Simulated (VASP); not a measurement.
Here is a VASP 6.6.1 calculation.

The input INCAR:

```
SYSTEM = Ta2O5
  PREC = Accurate
  ENCUT = 600
  EDIFF = 1E-6
  ISMEAR = 0
  SIGMA = 0.02
  LREAL = .False.
  LASPH = .True.
  NELM = 120
  ALGO = Normal
  ISIF = 2
  LWAVE = .False.
  LCHARG = .False.
  NBANDS = 35
  GGA_COMPAT = .False.
```

KPOINTS

```
regular mesh
0
Gamma
  8 8 4
  0 0 0
```

File POSCAR:

```
Ta2O5
1.0
    3.8414080100      0.0000000000      0.0000000000
    0.0000000000      3.8627157500      0.0000000000
   -1.8189421400      0.0000000000      6.5289594200
Ta O
2 5
Direct
    0.6486730234      0.0000000000      0.7919119372
    0.3513269766      0.0000000000      0.2080880628
    0.6595678262      0.5000000000      0.7983654414
    0.3404321738      0.5000000000      0.2016345586
    0.1894882777      0.0000000000      0.8717051549
    0.8105117223      0.0000000000      0.1282948451
    0.5000000000      0.0000000000      0.5000000000
```

Potentials or basis: VASP PAW LDA potentials, release 64 (Ta_pv, O).

Launch:

```bash
$ cat potpaw_LDA.64/Ta_pv/POTCAR potpaw_LDA.64/O/POTCAR > POTCAR
$ mpirun -np 1 vasp_std > vasp.out
```

(1) Estimate the pressure.

(2) What does it give for the largest force?

(3) Predict the band gap on the k mesh.

Results:

(1) -4.7 GPa.

(2) 0.030 eV/Å.

(3) 2.06 eV (least direct gap 2.72 eV).

Caveat: the cell stands under tension; spin-orbit coupling is left out, which moves the levels of the heavy elements.

Timing: the LDA single point behind this (7 atoms in its input) took 8.6 min on one MPI rank of virtual AMD Turin. The host was shared with other jobs.
